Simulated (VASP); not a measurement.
# GeSO in VASP: further runs

The runs below take GeSO through relaxation of cell and atoms, with PBE, PBEsol, LDA, r2SCAN.

All numbers are computed with VASP 6.6.1; they aren't measurements. Logs are shortened: lines on timing, memory, paths and dates and some standing lists are left out, and cuts for length are marked.

**1. The cell of the first run**

The cell holds a slab with vacuum, 3 atoms: a = 2.670 Å, b = 2.670 Å, c = 18.000 Å, α = 90.00°, β = 90.00°, γ = 120.00°.

**2. Relaxation of cell and atoms, PBE**

Input file INCAR:

```
PREC = Accurate ; ENCUT = 700
EDIFF = 1E-7 ; ISMEAR = -1
SIGMA = 0.02 ; LREAL = F
LASPH = T ; NELM = 120
ALGO = Normal ; ISIF = 3
LWAVE = F ; LCHARG = F
LDIPOL = T ; IDIPOL = 3
DIPOL = 0.5 0.5 0.500 ; GGA = PE
IBRION = 2 ; NSW = 80
EDIFFG = -0.005 ; GGA_COMPAT = F
NELMIN = 4 ; NELMDL = -8
LATTICE_CONSTRAINTS = .TRUE. .TRUE. .FALSE.
```

Input file KPOINTS:

```
Automatic mesh
0
Gamma
  12 12 1
```

Input file POSCAR:

```
GeSO
1.0
    2.6702385000      0.0000000000      0.0000000000
   -1.3351192500      2.3124943752      0.0000000000
    0.0000000000      0.0000000000     18.0000000000
Ge O S
1 1 1
Direct
    0.3333333333      0.6666666667      0.5000000000
    0.6666666667      0.3333333333      0.5724211667
    0.6666666667      0.3333333333      0.4275788333
```

Potentials or basis: VASP PAW PBE potentials, release 64 (Ge_d, O, S).

Started as:

```
cat potpaw_PBE.64/Ge_d/POTCAR potpaw_PBE.64/O/POTCAR potpaw_PBE.64/S/POTCAR > POTCAR
mpirun -np 1 vasp_std > vasp.out
```

OUTCAR:

```text
PREC = Accurate
   ENCUT = 700
   EDIFF = 1E-7
   ISMEAR = -1
   LREAL = F
   LASPH = T
   NELM = 120
   ISIF = 3
   GGA = PE
   IBRION = 2
   NSW = 80
   EDIFFG = -0.005
   NELMIN = 4
   NELMDL = -8

 ion  position               nearest neighbor table
   1  0.333  0.667  0.500-   2 2.02   3 2.02   2 2.02   3 2.02   2 2.02   3 2.02
   2  0.667  0.333  0.572-   1 2.02   1 2.02   1 2.02
   3  0.667  0.333  0.428-   1 2.02   1 2.02   1 2.02

  LATTYP: Found a hexagonal cell.
 ALAT       =     2.6702385000
 C/A-ratio  =     6.7409708908

  Lattice vectors:

 A1 = (   2.6702385000,   0.0000000000,   0.0000000000)
 A2 = (  -1.3351192500,   2.3124943752,   0.0000000000)
 A3 = (   0.0000000000,   0.0000000000,  18.0000000000)

Analysis of symmetry for initial positions (statically):
=====================================================================
 Subroutine PRICEL returns:
 Original cell was already a primitive cell.

 Routine SETGRP: Setting up the symmetry group for a
 hexagonal supercell.

 Subroutine GETGRP returns: Found  6 space group operations
 (whereof  6 operations were pure point group operations)
 out of a pool of 24 trial point group operations.

The static configuration has the point symmetry C_3v.

Analysis of symmetry for dynamics (positions and initial velocities):
=====================================================================
 Subroutine PRICEL returns:
 Original cell was already a primitive cell.

 Routine SETGRP: Setting up the symmetry group for a
 hexagonal supercell.

 Subroutine GETGRP returns: Found  6 space group operations
 (whereof  6 operations were pure point group operations)
 out of a pool of 24 trial point group operations.

The dynamic configuration has the point symmetry C_3v.

 Subroutine INISYM returns: Found  6 space group operations
 (whereof  6 operations are pure point group operations),
 and found     1 'primitive' translations

----------------------------------------------------------------------------------------

                                     Primitive cell

  volume of cell :     111.1484

[... 121 lines left out ...]
   NGX = 11   NGY = 11   NGZ = 77

--------------------------------------- Ionic step        1  -------------------------------------------

 number of electron      25.9999994 magnetization

 Free energy of the ion-electron system (eV)
  ---------------------------------------------------
  ext. energy  EPLUGINS =         0.00000000
  ---------------------------------------------------
  free energy    TOTEN  =        -9.82469310 eV

  energy without entropy =       -9.82185647  energy(sigma->0) =       -9.82327478

------------------------ aborting loop because EDIFF is reached ----------------------------------------

  FORCE on cell =-STRESS in cart. coord.  units (eV):
  Direction    XX          YY          ZZ          XY          YZ          ZX
  --------------------------------------------------------------------------------------
  -------------------------------------------------------------------------------------
  Total       22.3513740     22.3513740     10.5864599      0.0000000     -0.0000000      0.0000000
  in kB      322.1896347    322.1896347    152.6012515      0.0000000     -0.0000000      0.0000000
  external PRESSURE =     265.6601736 kB  Pullay stress =       0.0000000 kB
[... 55 lines left out ...]
  FREE ENERGIE OF THE ION-ELECTRON SYSTEM (eV)
  ---------------------------------------------------
  free  energy   TOTEN  =       -12.3602543246 eV

  energy  without entropy=      -12.3545922332  energy(sigma->0) =      -12.35742328

 dipolmoment           0.000000      0.000000     -0.018760 electrons x Angstroem

--------------------------------------- Ionic step        3  -------------------------------------------

 number of electron      25.9999985 magnetization

------------------------ aborting loop because EDIFF is reached ----------------------------------------
[... 26 lines left out ...]
  FREE ENERGIE OF THE ION-ELECTRON SYSTEM (eV)
  ---------------------------------------------------
  free  energy   TOTEN  =       -14.0802532573 eV

  energy  without entropy=      -14.0761261769  energy(sigma->0) =      -14.07818972

[... ionic steps 4 to 12 ...]

--------------------------------------- Ionic step       13  -------------------------------------------

 number of electron      25.9999992 magnetization

------------------------ aborting loop because EDIFF is reached ----------------------------------------
[... 69 lines left out ...]
--------------------------------------- Ionic step       15  -------------------------------------------

 number of electron      25.9999992 magnetization

 dipolmoment           0.000000      0.000000      0.055460 electrons x Angstroem

 Free energy of the ion-electron system (eV)
  ---------------------------------------------------
  ext. energy  EPLUGINS =         0.00000000
  ---------------------------------------------------
  free energy    TOTEN  =       -14.20236086 eV

  energy without entropy =      -14.20144335  energy(sigma->0) =      -14.20190211

 E-fermi :  -2.4021     XC(G=0):  -3.6981

 val. band max:       -2.4962531285   @ k =   0.0833  -0.0000   0.0000
 cond. band min:      -2.3696538138   @ k =   0.0833  -0.0000   0.0000
 fundamental gap:      0.1265993146
 Fermi energy:        -2.4020866843

 k-point     1 :       0.0000    0.0000    0.0000
  band No.  band energies     occupation
      1     -28.3651      2.00000
      2     -28.3651      2.00000
      3     -28.3014      2.00000
      4     -28.2773      2.00000
      5     -28.2773      2.00000
      6     -22.2945      2.00000
[... 359 lines left out ...]
      6     -20.9925      2.00000
[... 9 lines left out ...]
     16       3.8831      0.00000
     17       4.7804      0.00000

------------------------ aborting loop because EDIFF is reached ----------------------------------------

 vacuum level on the upper side and lower side of the slab       (xc-potential included)         0.459        -0.680

  FORCE on cell =-STRESS in cart. coord.  units (eV):
  Direction    XX          YY          ZZ          XY          YZ          ZX
  --------------------------------------------------------------------------------------
  -------------------------------------------------------------------------------------
  Total       -0.0126452     -0.0126452     -0.0342933      0.0000000      0.0000000      0.0000000
  in kB       -0.1334456     -0.1334456     -0.3618983      0.0000000      0.0000000      0.0000000
  external PRESSURE =      -0.2095965 kB  Pullay stress =       0.0000000 kB
[... 18 lines left out ...]
  FREE ENERGIE OF THE ION-ELECTRON SYSTEM (eV)
  ---------------------------------------------------
  free  energy   TOTEN  =       -14.2023608648 eV

  energy  without entropy=      -14.2014433511  energy(sigma->0) =      -14.20190211

 reached required accuracy - stopping structural energy minimisation

 vacuum level on the upper side and lower side of the slab         3.884         2.709
```

OSZICAR:

```text
N       E                     dE             d eps       ncg     rms          rms(c)
DAV:   1     0.306865131815E+03    0.30687E+03   -0.15055E+04   674   0.268E+03
DAV:   2     0.285245173990E+02   -0.27834E+03   -0.27079E+03   856   0.608E+02
DAV:   3    -0.106863949647E+02   -0.39211E+02   -0.38259E+02   908   0.180E+02
[... 239 lines left out ...]
DAV:   2    -0.142023620267E+02   -0.19542E-04   -0.27306E-04   725   0.136E-01    0.133E-02
DAV:   3    -0.142023606403E+02    0.13864E-05   -0.71174E-06  1085   0.286E-02    0.838E-03
DAV:   4    -0.142023607788E+02   -0.13843E-06   -0.26977E-06   877   0.198E-02    0.224E-03
DAV:   5    -0.142023607999E+02   -0.21123E-07   -0.14355E-06   858   0.817E-03    0.970E-04
DAV:   6    -0.142023608648E+02   -0.64920E-07   -0.12141E-07   612   0.309E-03
  15 F= -.14202361E+02 E0= -.14201902E+02  d E =-.309062E-04
```

CONTCAR:

```text
GeSO
   1.00000000000000
     3.1207942589278925   -0.0000000000000000    0.0000000000000000
    -1.5603971294639463    2.7026871082722197    0.0000000000000000
     0.0000000000000000    0.0000000000000000   18.0000000000000000
  Ge              O               S
     1     1     1
Direct
     0.3333333332999970    0.6666666667000030    0.5104822907927252
     0.6666666667000030    0.3333333332999970    0.5689347774966789
     0.6666666667000030    0.3333333332999970    0.4205829317105961

  0.00000000E+00  0.00000000E+00  0.00000000E+00
  0.00000000E+00  0.00000000E+00  0.00000000E+00
  0.00000000E+00  0.00000000E+00  0.00000000E+00
```

Wall time 7.1 min (1 thread of Intel Xeon 6975P-C (Granite Rapids), shared host); peak memory 0.34 GiB.

What came out:

* Free energy: -14.2024 eV
* Relaxed cell: a = 3.121 Å, b = 3.121 Å, c = 18.000 Å, α = 90.00°, β = 90.00°, γ = 120.00°
* Space group after relaxing (to 0.1 Å): P3m1 (No. 156)
* Energy gained by relaxing: 1459.2 meV/atom
* Ionic steps: 15
* Largest force after relaxing: 0.004 eV/Å
* Band gap on the k mesh: zero (bands 13 and 14 overlap by 0.16 eV)

Forces in eV/Å, atoms in the order of the input:
```
Ge   0.000  0.000  0.001
O    0.000  0.000  0.003
S    0.000  0.000 -0.004
```

The path:
```
step  energy change (eV)  largest force (eV/Å)  pressure (GPa)  volume (Å³)
   1              0.0000               12.8931           26.57       111.15
   2             -2.5356                0.4111           -3.67       205.41
   3             -4.2556                0.9820           -0.01       149.02
   4             -4.2622                0.9370            0.19       148.07
   5             -4.2705                0.8691            0.66       145.85
   6             -4.2708                0.8369            0.83       145.11
   7             -4.3403                0.8589           -0.58       150.36
   8             -4.3443                0.7768           -0.83       151.62
   9             -4.3681                0.4592           -0.57       153.16
  10             -4.3684                0.4046           -0.53       153.37
  11             -4.3770                0.1126            0.14       151.44
  12             -4.3771                0.1177            0.09       151.59
  13             -4.3776                0.0397           -0.01       151.84
  14             -4.3776                0.0286            0.01       151.80
  15             -4.3777                0.0039           -0.02       151.82
```

Final structure:
```
CELL_PARAMETERS angstrom
3.12079 0.00000 0.00000
-1.56040 2.70269 0.00000
0.00000 0.00000 18.00000
ATOMIC_POSITIONS crystal
Ge 0.33333 0.66667 0.51048
O 0.66667 0.33333 0.56893
S 0.66667 0.33333 0.42058
```

Levels at points of the mesh, in eV from the Fermi level:
```
           k point  band 11  band 12  band 13  band 14  band 15  band 16
(0.00, 0.00, 0.00)    -2.68    -0.74     0.19     0.19     4.51     5.34
(0.50, 0.00, 0.00)    -4.62    -1.55    -1.38     0.08     2.09     4.99
```

Caveat: the volume moved by over 15 % at a fixed basis, so the end points are rough; the relaxation moved the vacuum too, so the length across it says nothing of the material.

**3. Relaxation of cell and atoms, PBEsol**

This run uses another cell than the first one.

Input file INCAR:

```
SYSTEM = GeSO
PREC = Accurate ; ENCUT = 700
EDIFF = 1E-7 ; ISMEAR = -1
SIGMA = 0.02 ; LREAL = .FALSE.
LASPH = .TRUE. ; NELM = 120
ALGO = Normal ; ISIF = 3
LWAVE = .FALSE. ; LCHARG = .FALSE.
LDIPOL = .TRUE. ; IDIPOL = 3
DIPOL = 0.5 0.5 0.310 ; GGA = PS
IBRION = 2 ; NSW = 80
EDIFFG = -0.005 ; GGA_COMPAT = .FALSE.
NELMIN = 4 ; NELMDL = -8
LATTICE_CONSTRAINTS = .TRUE. .TRUE. .FALSE.
```

Input file KPOINTS:

```
regular mesh
0
G
  12 12 1
  0 0 0
```

Input file POSCAR:

```
GeSO
1.0
    3.1187156318      0.0000000000      0.0000000000
   -1.5593578159      2.7008869643      0.0000000000
    0.0000000000      0.0000000000     29.0143240024
Ge O S
1 1 1
Direct
    0.3333333333      0.6666666667      0.3167606862
    0.6666666667      0.3333333333      0.3529237531
    0.6666666667      0.3333333333      0.2608904036
```

Potentials or basis: VASP PAW PBE potentials, release 64 (Ge_d, O, S).

Started as:

```
cat potpaw_PBE.64/Ge_d/POTCAR potpaw_PBE.64/O/POTCAR potpaw_PBE.64/S/POTCAR > POTCAR
mpirun -np 1 vasp_std > vasp.out
```

Run time: 7.4 min. Hardware: 1 thread of Intel Xeon 6975P-C (Granite Rapids), shared host; peak memory 0.56 GiB.

Results (log left out):

| Item | Value |
| --- | --- |
| Free energy | -15.3681 eV |
| Relaxed cell | a = 3.075 Å, b = 3.075 Å, c = 29.014 Å, α = 90.00°, β = 90.00°, γ = 120.00° |
| Space group after relaxing (to 0.1 Å) | P3m1 (No. 156) |
| Energy gained by relaxing | 6.7 meV/atom |
| Ionic steps | 5 |
| Largest force after relaxing | 0.005 eV/Å |
| Band gap on the k mesh | zero (bands 13 and 14 overlap by 0.25 eV) |

Forces in eV/Å, atoms in the order of the input:
```
Ge   0.000  0.000 -0.003
O    0.000  0.000 -0.001
S    0.000  0.000  0.005
```

The path:
```
step  energy change (eV)  largest force (eV/Å)  pressure (GPa)  volume (Å³)
   1              0.0000                0.2407           -0.70       244.40
   2             -0.0159                0.1081            0.33       234.60
   3             -0.0200                0.0094           -0.01       237.57
   4             -0.0200                0.0056            0.01       237.43
   5             -0.0200                0.0047           -0.02       237.67
```

Final structure:
```
Ge O S
1.0
     3.07549    0.00000    0.00000
    -1.53775    2.66345    0.00000
     0.00000    0.00000   29.01432
Ge O S
1 1 1
Direct
  0.33333 0.66667 0.31678
  0.66667 0.33333 0.35263
  0.66667 0.33333 0.26117
```

Levels at points of the mesh, in eV from the Fermi level:
```
           k point  band 10  band 11  band 12  band 13  band 14  band 15  band 16  band 17
(0.00, 0.00, 0.00)    -3.80    -2.95    -0.77     0.27     0.27     4.49     5.27     5.54
(0.50, 0.00, 0.00)    -5.55    -4.92    -1.72    -1.43     0.01     1.89     4.94     6.43
```

Caveat: the relaxation moved the vacuum too, so the length across it says nothing of the material; the PAW data sets were made with another functional, which shifts forces and pressure a little.

**4. Relaxation of cell and atoms, LDA**

This run uses another cell than the first one.

Input file INCAR:

```
SYSTEM = GeSO
PREC     = Accurate       ! precision mode
ENCUT    = 700            ! plane-wave cutoff, eV
EDIFF    = 1E-7           ! SCF threshold, eV
ISMEAR   = -1             ! smearing method
SIGMA    = 0.02           ! smearing width, eV
LREAL    = .FALSE.        ! projectors in reciprocal space
LASPH    = .TRUE.         ! aspherical terms in the spheres
NELM     = 120            ! most SCF steps
ALGO     = Normal         ! electronic algorithm
ISIF     = 3              ! what is computed and relaxed
LWAVE    = .FALSE.        ! write WAVECAR
LCHARG   = .FALSE.        ! write CHGCAR
LDIPOL   = .TRUE.       
IDIPOL   = 3            
DIPOL    = 0.5 0.5 0.310
GGA      = CA             ! functional
IBRION   = 2              ! ionic algorithm
NSW      = 80             ! ionic steps
EDIFFG   = -0.005         ! ionic threshold
GGA_COMPAT= .FALSE.      
NELMIN   = 4            
NELMDL   = -8           
LATTICE_CONSTRAINTS= .TRUE. .TRUE. .FALSE.
```

Input file KPOINTS:

```
Automatic mesh
0
G
  12 12 1
  0 0 0
```

POSCAR is that of step 3.

Potentials or basis: VASP PAW LDA potentials, release 64 (Ge_d, O, S).

Started as:

```
cat potpaw_LDA.64/Ge_d/POTCAR potpaw_LDA.64/O/POTCAR potpaw_LDA.64/S/POTCAR > POTCAR
mpirun -np 1 vasp_std > vasp.out
```

Wall time 9.7 min (1 thread of Intel Xeon 6975P-C (Granite Rapids), shared host); peak memory 0.45 GiB.

Results (log left out):

* Free energy: -16.2841 eV
* Relaxed cell: a = 3.051 Å, b = 3.051 Å, c = 29.014 Å, α = 90.00°, β = 90.00°, γ = 120.00°
* Space group after relaxing (to 0.1 Å): P3m1 (No. 156)
* Energy gained by relaxing: 17.6 meV/atom
* Ionic steps: 10
* Largest force after relaxing: 0.004 eV/Å
* Band gap on the k mesh: zero (bands 13 and 14 overlap by 0.36 eV)

Forces on the atoms (eV/Å):
```
Ge   0.000  0.000 -0.004
O    0.000  0.000  0.003
S    0.000  0.000  0.001
```

The path:
```tsv
step	energy change (eV)	largest force (eV/Å)	pressure (GPa)	volume (Å³)
1	0.0000	0.5269	-1.14	244.40
2	-0.0403	0.3000	0.59	228.98
3	-0.0527	0.0582	-0.03	233.80
4	-0.0526	0.0607	-0.01	233.59
5	-0.0527	0.0248	0.02	233.63
6	-0.0528	0.0094	0.01	233.62
7	-0.0528	0.0106	-0.02	234.01
8	-0.0528	0.0106	-0.01	233.99
9	-0.0528	0.0105	-0.02	234.00
10	-0.0528	0.0038	0.00	233.90
```

Final structure:
```
Ge O S
1.0
     3.05098    0.00000    0.00000
    -1.52549    2.64223    0.00000
     0.00000    0.00000   29.01432
Ge O S
1 1 1
Cartesian
  0.0000 1.7615 9.1939
  1.5255 0.8807 10.2212
  1.5255 0.8807 7.5849
```

Levels at points of the mesh, in eV from the Fermi level:
| k point | band 11 | band 12 | band 13 | band 14 | band 15 | band 16 |
| --- | --- | --- | --- | --- | --- | --- |
| (0.00, 0.00, 0.00) | -3.03 | -0.77 | 0.36 | 0.36 | 4.51 | 5.42 |
| (0.50, 0.00, 0.00) | -5.07 | -1.74 | -1.39 | 0.00 | 1.86 | 4.96 |

Caveat: the relaxation moved the vacuum too, so the length across it says nothing of the material.

[end of part 1 of 2]

The gap in the log of VASP goes by the Fermi energy; the results here count the filled bands.